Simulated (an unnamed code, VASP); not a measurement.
MgZr2O3: VASP beside the unnamed code

```
Mg Zr O
1.0
     2.83248   -3.06234   -0.01610
     2.83248    3.06234   -0.01610
    -2.80805    0.00000    6.68823
Mg Zr O
1 2 3
Direct
  0.50000 0.50000 0.50000
  0.50000 0.50000 0.00000
  0.00000 0.00000 0.00000
  0.64042 0.64042 0.78159
  0.35958 0.35958 0.21841
  0.00000 0.00000 0.50000
```

Alike in both runs: functional PBE; k mesh 4 × 4 × 2; occupations gaussian, width 0.15 eV; no spin polarisation.

The unnamed code relaxed the structure, and its values are those at the end. VASP's run is a single point on that final structure, the one shown.

```csv
,VASP,unnamed code
version,VASP 6.6.1,unnamed code
potentials or method,"VASP PAW PBE potentials, release 64 (Mg, Zr_sv, O)","scalar-relativistic, plane waves, PAW"
plane-wave cutoff (eV),600,420
valence electrons in the cell,44,52
```

```csv
,VASP,unnamed code,unnamed code less VASP
gap on the k mesh at the Fermi level (eV),none,none,-
pressure (GPa),0.1,0.1,+0.04
rms of the force components (eV/Å),0.031,0.008,-0.0228
```

A gap of «none» marks a metal or a gap that the smearing closes. VASP's potentials hold 44 valence electrons a cell and the unnamed code's 52, so a difference there can come from the potentials and not from the codes.

The k mesh is coarse, so the values compare programs but aren't converged.

Cost of the runs:

- unnamed code: 44 s of wall time on 1 thread of an Intel Xeon at 2.7 GHz, started by `dft run input.yaml --threads 1 --pin off --max-ram 2560MiB --backend cpu --events-out ev --progress --plain --runs-dir out`.

Each run was timed once on a host shared with other jobs, which can slow it. The unnamed code's time covers its whole relaxation, of 14 steps. The unnamed code was a development build. These times show the scale of the cost.
